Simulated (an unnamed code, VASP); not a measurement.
FeNi in VASP and in the unnamed code

```xyz
2
Lattice="2.5160 0.0000 0.0000 0.0000 2.5160 0.0000 0.0000 0.0000 3.5580" Properties=species:S:1:pos:R:3 pbc="T T T"
Ni    1.2580    1.2580    1.7790
Fe    0.0000    0.0000    0.0000
```

Alike in both runs: task single point; functional PBEsol; k mesh 10 × 10 × 8; occupations fermi-dirac, width 0.05 eV; collinear spin.

|  | VASP | unnamed code |
| --- | --- | --- |
| version | VASP 6.6.1 | unnamed code |
| potentials or method | VASP PAW PBE potentials, release 64 (Ni, Fe) | unnamed-code PAW |
| plane-wave cutoff (eV) | 520 | 420 |
| valence electrons in the cell | 18 | 34 |

```tsv
	VASP	unnamed code	unnamed code less VASP
gap on the k mesh at the Fermi level (eV)	none	none	-
pressure (GPa)	-8.1	-8.2	-0.14
net moment per atom (μB)	1.64	1.64	+0.002
size of the moment on the site where the two differ most (μB)	0.64	0.70	+0.062
```

VASP's potentials were made for PBE, not for PBEsol. Site moments also hang on the region over which each program counts them. A gap of «none» marks a metal or a gap that the smearing closes. With one functional, cell and mesh, what is left measures potentials, basis and numerics. VASP's potentials hold 18 valence electrons a cell and the unnamed code's 34, so a difference there can come from the potentials and not from the codes.

How long it took:

|  | VASP | unnamed code |
| --- | --- | --- |
| wall time | not given | 7.1 s |
| run on | 1 core | 2 threads |
| processor | Intel Xeon 8259CL | Arm Neoverse V1 |
| launch command | `mpirun -np 1 vasp_std > vasp.out` | `dft run input.yaml --threads 2 --pin off --max-ram 5632MiB --backend cpu --events-out ev --progress --plain --runs-dir out` |

Each time is that of a single run on a shared host, so it is rough. A time includes anything else that the run computed. The unnamed code was a development build.
